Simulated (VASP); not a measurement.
# Au6Cl in VASP: single point with PBE+D3(BJ)

Aim: the single point of Au6Cl with PBE+D3(BJ).

Program: VASP 6.6.1. These are calculated values, not measurements. Logs are shortened: lines on timing, memory, paths and dates and some standing lists are left out, and cuts for length are marked.

## Step 1: The cell of the first run

The cell holds a slab with vacuum, 14 atoms: a = 5.803 Å, b = 5.803 Å, c = 23.509 Å, α = 90.00°, β = 90.00°, γ = 120.00°.

## Step 2: Single point, PBE+D3(BJ)

Input file INCAR:

```
SYSTEM = Au6Cl
ALGO = Normal
DIPOL = 0.5 0.5 0.482
EDIFF = 1E-7
ENCUT = 520
GGA = PE
IDIPOL = 3
ISIF = 2
ISMEAR = 0
IVDW = 12
LASPH = .True.
LCHARG = .True.
LDIPOL = .True.
LELF = .True.
LREAL = .False.
LUSENCCL = .False.
LVACPOTAV = .True.
LVHAR = .True.
LWAVE = .False.
NBANDS = 86
NELM = 60
PREC = Accurate
SIGMA = 0.1
```

Input file KPOINTS:

```
k-points
0
Gamma
  4 4 1
  0 0 0
```

Input file POSCAR:

```
Au6Cl
1.0
    5.8027911561      0.0000000000      0.0000000000
   -2.9013955780      5.0253645540      0.0000000000
    0.0000000000      0.0000000000     23.5089591388
Au Cl
12 2
Direct
    0.3333333333      0.1666666667      0.3402957975
    0.3333333333      0.6666666667      0.3402957975
    0.8333333333      0.1666666667      0.3402957975
    0.8333333333      0.6666666667      0.3402957975
    0.6653737406      0.3327002736      0.4465492358
    0.6650848056      0.8332015252      0.4461679276
    0.1655122500      0.3329712287      0.4464946020
    0.1658100559      0.8331638767      0.4465803448
   -0.0019819862      0.4996260721      0.5526799186
   -0.0029265143     -0.0016998475      0.5519541461
    0.4995979038      0.5005949561      0.5519381063
    0.4982171435     -0.0006159543      0.5532598494
    0.2961319327      0.2579727776      0.6863943284
    0.0602985320      0.4118407796      0.7053130975
```

Potentials or basis: VASP PAW PBE potentials, release 64 (Au, Cl).

On the command line:

```bash
$ cat potpaw_PBE.64/Au/POTCAR potpaw_PBE.64/Cl/POTCAR > POTCAR
$ mpirun -np 1 vasp_std > vasp.out
```

OUTCAR:

```text
SYSTEM = Au6Cl
   EDIFF = 1E-7
   ENCUT = 520
   GGA = PE
   ISIF = 2
   ISMEAR = 0
   IVDW = 12
   LASPH = .True.
   LREAL = .False.
   NELM = 60
   PREC = Accurate
 IVDW          = 12

 ion  position               nearest neighbor table
   1  0.333  0.167  0.340-   2 2.90   2 2.90   4 2.90   4 2.90   3 2.90   3 2.90   5 3.00   8 3.01
                             7 3.01
   2  0.333  0.667  0.340-   1 2.90   1 2.90   3 2.90   3 2.90   4 2.90   4 2.90   6 3.00   7 3.01
                             8 3.01
   3  0.833  0.167  0.340-   4 2.90   4 2.90   2 2.90   2 2.90   1 2.90   1 2.90   6 3.00   7 3.00
                             5 3.01
   4  0.833  0.667  0.340-   3 2.90   3 2.90   1 2.90   1 2.90   2 2.90   2 2.90   6 3.00   8 3.01
                             5 3.01
   5  0.665  0.333  0.447-   6 2.90   8 2.90   7 2.90   7 2.90   8 2.90   6 2.91  11 2.99   9 3.00
                             1 3.00   4 3.01   3 3.01  12 3.02
   6  0.665  0.833  0.446-   8 2.90   5 2.90   7 2.90   7 2.90   5 2.91   8 2.91  10 2.99   2 3.00
                            11 3.00   3 3.00   4 3.00  12 3.02
   7  0.166  0.333  0.446-   6 2.90   8 2.90   5 2.90   5 2.90   8 2.90   6 2.90  11 2.99  10 3.00
                             3 3.00   2 3.01   9 3.01   1 3.01
   8  0.166  0.833  0.447-   6 2.90   5 2.90   7 2.90   7 2.90   5 2.90   6 2.91  10 2.99   9 3.01
                             4 3.01   1 3.01   2 3.01  12 3.01
   9  0.998  0.500  0.553-  11 2.90  10 2.90  12 2.90  12 2.90  10 2.91  11 2.91   5 3.00   8 3.01
                             7 3.01
  10  0.997  0.998  0.552-  11 2.89   9 2.90  12 2.90  12 2.91   9 2.91  11 2.92   8 2.99   6 2.99
                             7 3.00
  11  0.500  0.501  0.552-  10 2.89   9 2.90  12 2.90  12 2.90   9 2.91  10 2.92   5 2.99   7 2.99
                             6 3.00
  12  0.498  0.999  0.553-  10 2.90  11 2.90   9 2.90   9 2.90  11 2.90  10 2.91   8 3.01   5 3.02
                             6 3.02
  13  0.296  0.258  0.686-  14 2.02
  14  0.060  0.412  0.705-  13 2.02

  LATTYP: Found a hexagonal cell.
 ALAT       =     5.8027911561
 C/A-ratio  =     4.0513191853

  Lattice vectors:

 A1 = (   5.8027911561,   0.0000000000,   0.0000000000)
 A2 = (  -2.9013955780,   5.0253645540,   0.0000000000)
 A3 = (   0.0000000000,   0.0000000000,  23.5089591388)

Analysis of symmetry for initial positions (statically):
=====================================================================
 Subroutine PRICEL returns:
 Original cell was already a primitive cell.

 Routine SETGRP: Setting up the symmetry group for a
 hexagonal supercell.

 Subroutine GETGRP returns: Found  1 space group operations
 (whereof  1 operations were pure point group operations)
 out of a pool of 24 trial point group operations.

The static configuration has the point symmetry C_1 .

Analysis of symmetry for dynamics (positions and initial velocities):
=====================================================================
 Subroutine PRICEL returns:
 Original cell was already a primitive cell.

 Routine SETGRP: Setting up the symmetry group for a
 hexagonal supercell.

 Subroutine GETGRP returns: Found  1 space group operations
 (whereof  1 operations were pure point group operations)
 out of a pool of 24 trial point group operations.

The dynamic configuration has the point symmetry C_1 .

 Subroutine INISYM returns: Found  1 space group operations
 (whereof  1 operations are pure point group operations),
 and found     1 'primitive' translations

----------------------------------------------------------------------------------------

                                     Primitive cell

  volume of cell :     685.5481

  direct lattice vectors                    reciprocal lattice vectors
     5.802791156  0.000000000  0.000000000     0.172330862  0.099495269 -0.000000000
    -2.901395578  5.025364554  0.000000000     0.000000000  0.198990539  0.000000000
     0.000000000  0.000000000 23.508959139     0.000000000 -0.000000000  0.042536975

  length of vectors
     5.802791156  5.802791156 23.508959139     0.198990539  0.198990539  0.042536975

  position of ions in fractional coordinates (direct lattice)
     0.333333333  0.166666667  0.340295797
     0.333333333  0.666666667  0.340295797
     0.833333333  0.166666667  0.340295797
     0.833333333  0.666666667  0.340295797
     0.665373741  0.332700274  0.446549236
     0.665084806  0.833201525  0.446167928
     0.165512250  0.332971229  0.446494602
     0.165810056  0.833163877  0.446580345
     0.998018014  0.499626072  0.552679919
     0.997073486  0.998300153  0.551954146
     0.499597904  0.500594956  0.551938106
     0.498217143  0.999384046  0.553259849
     0.296131933  0.257972778  0.686394328
     0.060298532  0.411840780  0.705313098

  ion indices of the primitive-cell ions
   primitive index   ion index
                 1           1
                 2           2
                 3           3
                 4           4
                 5           5
                 6           6
                 7           7
                 8           8
                 9           9
                10          10
                11          11
                12          12
                13          13
                14          14

----------------------------------------------------------------------------------------

 KPOINTS: k-points

Automatic generation of k-mesh.
 Grid dimensions read from file:
 generate k-points for:    4    4    1

 Generating k-lattice:

  Cartesian coordinates                     Fractional coordinates (reciprocal lattice)
     0.043082715  0.024873817 -0.000000000     0.250000000  0.000000000  0.000000000
     0.000000000  0.049747635  0.000000000     0.000000000  0.250000000  0.000000000
     0.000000000 -0.000000000  0.042536975     0.000000000  0.000000000  1.000000000

  Length of vectors
     0.049747635  0.049747635  0.042536975

  Shift w.r.t. Gamma in fractional coordinates (k-lattice)
     0.000000000  0.000000000  0.000000000

 Subroutine IBZKPT returns following result:
 ===========================================

 Found     10 irreducible k-points:

 Following reciprocal coordinates:
            Coordinates               Weight
  0.000000  0.000000  0.000000      1.000000
  0.250000  0.000000  0.000000      2.000000
  0.000000  0.250000  0.000000      2.000000
 -0.250000  0.250000  0.000000      2.000000
  0.500000  0.000000  0.000000      1.000000
  0.000000  0.500000  0.000000      1.000000
  0.500000  0.500000  0.000000      1.000000
  0.250000  0.250000  0.000000      2.000000
 -0.250000  0.500000  0.000000      2.000000
  0.500000  0.250000  0.000000      2.000000
   k-points           NKPTS =     10   k-points in BZ     NKDIM =     10   number of bands    NBANDS=     86
   number of dos      NEDOS =    301   number of ions     NIONS =     14
   total plane-waves  NPLWV = 414720
   dimension x,y,z NGX =    48 NGY =   48 NGZ =  180
   dimension x,y,z NGXF=    96 NGYF=   96 NGZF=  360
   ions per type =              12   2
   NGX,Y,Z   is equivalent  to a cutoff of  13.75, 13.75, 12.73 a.u.
   NGXF,Y,Z  is equivalent  to a cutoff of  27.50, 27.50, 25.46 a.u.
 SYSTEM =  Au6Cl
   PREC   = accura    normal or accurate (medium, high low for compatibility)
   ISTART =      0    job   : 0-new  1-cont  2-samecut
   ICHARG =      2    charge: 1-file 2-atom 10-const
   ISPIN  =      1    spin polarized calculation?
   LNONCOLLINEAR =      F non collinear calculations
   LSORBIT =      F    spin-orbit coupling
   LASPH  =      T    aspherical Exc in radial PAW
   ENCUT  =  520.0 eV  38.22 Ry    6.18 a.u.  10.79 10.79 43.71*2*pi/ulx,y,z
   NELM   =     60;   NELMIN=  2; NELMDL= -5     # of ELM steps
   EDIFF  = 0.1E-06   stopping-criterion for ELM
   LREAL  =      F    real-space projection
   EDIFFG = 0.1E-05   stopping-criterion for IOM
   NSW    =      0    number of steps for IOM
   IBRION =     -1    ionic relax: 0-MD 1-quasi-New 2-CG
   NFREE  =      0    steps in history (QN), initial steepest desc. (CG)
   ISIF   =      2    stress and relaxation
   ISYM   =      2    0-nonsym 1-usesym 2-fastsym
   POTIM  = 0.5000    time-step for ionic-motion
   TEBEG  =    0.0;   TEEND  =   0.0 temperature during run
   PSTRESS=    0.0 pullay stress
   NELECT =     146.0000    total number of electrons
   NUPDOWN=      -1.0000    fix difference up-down
   EMIN   =  10.00;   EMAX   =-10.00  energy-range for DOS
   EFERMI =   0.00;   METHOD = LEGACY
   ISMEAR =     0;   SIGMA  =   0.10  broadening in eV -4-tet -1-fermi 0-gaus
   EFERMI_NEDOS =   21; number of points for ismear=-14 and -15
   IALGO  =     38    algorithm
   IMIX   =      4    mixing-type and parameters
     AMIX     =   0.40;   BMIX     =  1.00
     AMIX_MAG =   1.60;   BMIX_MAG =  1.00
  volume/ion in A,a.u.               =      48.97       330.45
  Fermi-wavevector in a.u.,A,eV,Ry     =   0.977642  1.847475 13.004227  0.955784
  Thomas-Fermi vector in A             =   2.108355
   LORBIT       =      0    0 simple, 1 ext, 2 COOP (PROOUT), +10 PAW based schemes
   GGA     = PE    functional components
   LHFCALC =     F    Hartree Fock is set to
   AEXX    =    0.0000 exact exchange contribution
   IVDW    =    12    specifies the selected vdW correction
   LEPSILON=     F    determine dielectric tensor
   LRPA    =     F    only Hartree local field effects (RPA)
 non-spin polarized calculation
 Gauss-broadening in eV      SIGMA  =   0.10
  energy-cutoff  :      520.00
  volume of cell :      685.55
 maximum number of plane-waves:     18471
 NGX is ok and might be reduce to    48

 dipolmoment           0.000000      0.000000      0.007924 electrons x Angstroem

 number of electron     146.0000014 magnetization

 dipolmoment           0.000000      0.000000     -0.020976 electrons x Angstroem

 Free energy of the ion-electron system (eV)
  ---------------------------------------------------
  ext. energy  EPLUGINS =         0.00000000
  ---------------------------------------------------
  free energy    TOTEN  =       -39.84108265 eV

  energy without entropy =      -39.79995977  energy(sigma->0) =      -39.82052121

 E-fermi :  -0.2796     XC(G=0):  -5.2925

 val. band max:       -0.4266192401   @ k =   0.5000   0.5000   0.0000
 cond. band min:      -0.2183361654   @ k =   0.0000   0.5000   0.0000
 fundamental gap:      0.2082830747
 Fermi energy:        -0.2795766662

 k-point     1 :       0.0000    0.0000    0.0000
  band No.  band energies     occupation
      1     -18.6595      2.00000
      2     -14.6488      2.00000
      3      -8.9754      2.00000
      4      -7.5996      2.00000
      5      -7.3033      2.00000
      6      -7.1781      2.00000
[... 77 lines left out ...]
     84       3.1387      0.00000
     85       3.7694      0.00000

 k-point     2 :       0.2500    0.0000    0.0000
  band No.  band energies     occupation
      1     -18.6538      2.00000
      2     -14.6702      2.00000
      3      -8.5082      2.00000
      4      -7.2613      2.00000
      5      -7.1025      2.00000
      6      -6.7777      2.00000
[... 693 lines left out ...]
     84       4.4657      0.00000
     85       5.0109      0.00000

 k-point    10 :       0.5000    0.2500    0.0000
  band No.  band energies     occupation
      1     -18.6458      2.00000
      2     -14.7008      2.00000
      3      -7.6710      2.00000
      4      -7.1418      2.00000
      5      -6.6038      2.00000
      6      -6.6003      2.00000
[... 77 lines left out ...]
     84       4.4854      0.00000
     85       4.9811      0.00000
 [bands above 85 left out]

------------------------ aborting loop because EDIFF is reached ----------------------------------------

 Edisp (eV)   -5.61334

 E8    (eV) :    -2.5867

  FORCE on cell =-STRESS in cart. coord.  units (eV):
  Direction    XX          YY          ZZ          XY          YZ          ZX
  --------------------------------------------------------------------------------------
  -------------------------------------------------------------------------------------
  Total     -17.61981   -17.25040    -0.44128     0.13901    -0.02401     0.10590
  in kB     -41.17883   -40.31547    -1.03130     0.32487    -0.05611     0.24749
  external pressure =      -27.51 kB  Pullay stress =        0.00 kB

 VOLUME and BASIS-vectors are now :
 -----------------------------------------------------------------------------
  energy-cutoff  :      520.00
  volume of cell :      685.55
      direct lattice vectors                 reciprocal lattice vectors
     5.802791156  0.000000000  0.000000000     0.172330862  0.099495269 -0.000000000
    -2.901395578  5.025364554  0.000000000     0.000000000  0.198990539  0.000000000
     0.000000000  0.000000000 23.508959139     0.000000000 -0.000000000  0.042536975

 POSITION                                       TOTAL-FORCE (eV/Angst)
 -----------------------------------------------------------------------------------
      1.45070      0.83756      8.00000         0.001797     -0.003987      0.013726
     -0.00000      3.35024      8.00000        -0.009364      0.001266      0.008277
      4.35209      0.83756      8.00000        -0.004944      0.004692      0.011263
      2.90140      3.35024      8.00000         0.006117     -0.002197      0.001898
      2.89573      1.67194     10.49791         0.000014      0.001066     -0.001992
      1.44190      4.18714     10.48894         0.003602     -0.001671      0.010438
     -0.00565      1.67330     10.49662         0.001633     -0.000661      0.001134
     -1.45518      4.18695     10.49864        -0.000689     -0.000556     -0.002725
      4.34168      2.51080     12.99293        -0.000568     -0.000146     -0.007729
      2.88935      5.01682     12.97587        -0.003654     -0.002566     -0.010118
      1.44664      2.51567     12.97549         0.000443      0.005209     -0.010813
     -0.00856      5.02227     13.00656         0.007659     -0.003021     -0.012871
      0.96991      1.29641     16.13642        -0.207089      0.084322      0.061792
     -0.84501      2.06965     16.58118         0.205043     -0.081749     -0.062280
 -----------------------------------------------------------------------------------
    total drift:                                0.000280      0.000352     -0.000230

  FREE ENERGIE OF THE ION-ELECTRON SYSTEM (eV)
  ---------------------------------------------------
  free  energy   TOTEN  =       -45.4544276288 eV

  energy  without entropy=      -45.4133047500  energy(sigma->0) =      -45.43386619

 vacuum level on the upper side and lower side of the slab         4.860         4.990
```

Run time: 2.8 min. Hardware: 1 × NVIDIA H100 80GB with 1 thread of AMD EPYC 7R13 (Zen 3), shared host; peak memory 1.9 GiB.

What came out:

```yaml
Free_energy: -45.4544 eV
Largest_force: 0.232 eV/Å
Band_gap_on_the_k_mesh: zero (bands 73 and 74 overlap by 0.70 eV)
Dispersion_energy_per_atom: -0.401 eV
```

Forces in eV/Å, atoms in the order of the input:
```
Au   0.002 -0.004  0.014
Au  -0.009  0.001  0.008
Au  -0.005  0.005  0.011
Au   0.006 -0.002  0.002
Au   0.000  0.001 -0.002
Au   0.004 -0.002  0.010
Au   0.002 -0.001  0.001
Au  -0.001 -0.001 -0.003
Au  -0.001  0.000 -0.008
Au  -0.004 -0.003 -0.010
Au   0.000  0.005 -0.011
Au   0.008 -0.003 -0.013
Cl  -0.207  0.084  0.062
Cl   0.205 -0.082 -0.062
```

Levels at points of the mesh, in eV from the Fermi level:
| k point | band 71 | band 72 | band 73 | band 74 | band 75 | band 76 |
| --- | --- | --- | --- | --- | --- | --- |
| (0.00, 0.00, 0.00) | 0.27 | 0.28 | 0.30 | 0.35 | 0.76 | 1.21 |
| (0.50, 0.00, 0.00) | -1.86 | -0.21 | -0.16 | 0.06 | 0.06 | 0.44 |
| (0.00, 0.50, 0.00) | -1.85 | -0.21 | -0.16 | 0.06 | 0.07 | 0.66 |
| (0.50, 0.50, 0.00) | -1.88 | -0.22 | -0.15 | 0.06 | 0.07 | 0.39 |

Caveat: spin-orbit coupling is left out, which moves the levels of the heavy elements.

The gap in the log of VASP goes by the Fermi energy; the results here count the filled bands.